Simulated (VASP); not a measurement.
A run of VASP 6.6.1 is set up as follows.

File INCAR:

```
SYSTEM = Sn5H2
PREC = Accurate
ENCUT = 520
EDIFF = 1E-7
ISMEAR = 0
SIGMA = 0.05
LREAL = .FALSE.
LASPH = .TRUE.
NELM = 100
ALGO = Normal
ISIF = 2
LWAVE = .FALSE.
LCHARG = .FALSE.
LDIPOL = .TRUE.
IDIPOL = 3
DIPOL = 0.5 0.5 0.351
GGA = PS
NBANDS = 85
```

The input KPOINTS:

```
regular mesh
0
G
  3 6 1
  0 0 0
```

The input POSCAR:

```
Sn5H2
1.0
    9.2511606991      0.0000000000      0.0000000000
    0.0000000000      4.6255803495      0.0000000000
    0.0000000000      0.0000000000     20.4076949379
Sn H
10 4
Direct
    0.5000000000      0.0000000000      0.2457963278
    0.0000000000      0.0000000000      0.2457963278
    0.7500000000      0.0000000000      0.3259322579
    0.2500000000      0.0000000000      0.3259322579
    0.7482199485      0.5000000000      0.4172101467
    0.2446863075      0.5000000000      0.4067650124
    0.0149746227      0.5000000000      0.5044550225
    0.4813667213      0.5000000000      0.4951870139
    0.1511640648      0.0000000000      0.5758911625
    0.4644636902      0.0000000000      0.5880924425
    0.5092148627      0.3035343313      0.1962100729
    0.5092148627     -0.3035343313      0.1962100729
   -0.0092148627     -0.3035343313      0.1962100729
   -0.0092148627      0.3035343313      0.1962100729
```

Potentials or basis: VASP PAW PBE potentials, release 64 (Sn_d, H).

The run is started by

```bash
$ cat potpaw_PBE.64/Sn_d/POTCAR potpaw_PBE.64/H/POTCAR > POTCAR
$ mpirun -np 1 vasp_std > vasp.out
```

(1) What does it give for the largest force?

(2) Estimate the band gap on the k mesh.

Answers

(1) 1.107 eV/Å.

(2) zero (bands 72 and 73 overlap by 0.01 eV).

Caveat: the PAW data sets were made with another functional, which shifts forces and pressure a little; spin-orbit coupling is left out, which moves the levels of the heavy elements.

Timing: the PBEsol single point behind this (14 atoms in its input) took 16 min (wall time) on one MPI rank of Intel Xeon 6975P-C (Granite Rapids). The host was shared with other jobs.
